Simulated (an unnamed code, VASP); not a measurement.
One calculation of KSrRe4, two programs

```
K Sr Re
1.0
     0.00000    3.90111    3.90111
     3.90111    0.00000    3.90111
     3.90111    3.90111    0.00000
K Sr Re
1 1 4
Direct
  0.00000 0.00000 0.00000
  0.25000 0.25000 0.25000
  0.62515 0.62515 0.62515
  0.62515 0.62515 0.12456
  0.62515 0.12456 0.62515
  0.12456 0.62515 0.62515
```

Change from the starting cell: species swapped into the NdInNi4 type (F-43m, No. 216).

Alike in both runs: functional PBE; k mesh 8 × 8 × 8; occupations gaussian, width 0.1 eV; no spin polarisation.

The unnamed code relaxed the structure, and its values are those at the end. VASP's run is a single point on that final structure, the one shown.

```csv
,VASP,unnamed code
version,VASP 6.6.1,unnamed code
potentials or method,"VASP PAW PBE potentials, release 64 (K_sv, Sr_sv, Re)","scalar-relativistic, plane waves, PAW"
plane-wave cutoff (eV),520,420
valence electrons in the cell,47,79
```

The unnamed code gave:

- gap on the k mesh at the Fermi level (eV): none
- pressure (GPa): 0.0

**Question.** Which values does VASP return?

**Answer.** gap on the k mesh at the Fermi level (eV): none; pressure (GPa): -0.1.

A gap of «none» marks a metal or a gap that the smearing closes. VASP's potentials hold 47 valence electrons a cell and the unnamed code's 79, so a difference there can come from the potentials and not from the codes.

Neither program's run includes spin-orbit coupling.

Cost of the runs:

- unnamed code: 55 s of wall time on 1 thread of an Intel Xeon Platinum 8259CL (Skylake/Cascade Lake), started by `dft run input.yaml --threads 1 --pin off --max-ram 2560MiB --backend cpu --events-out ev --progress --plain --runs-dir out`.

Each run was timed once on a host shared with other jobs, which can slow it. The unnamed code's time covers its whole relaxation, of 4 steps. The unnamed code was a development build.
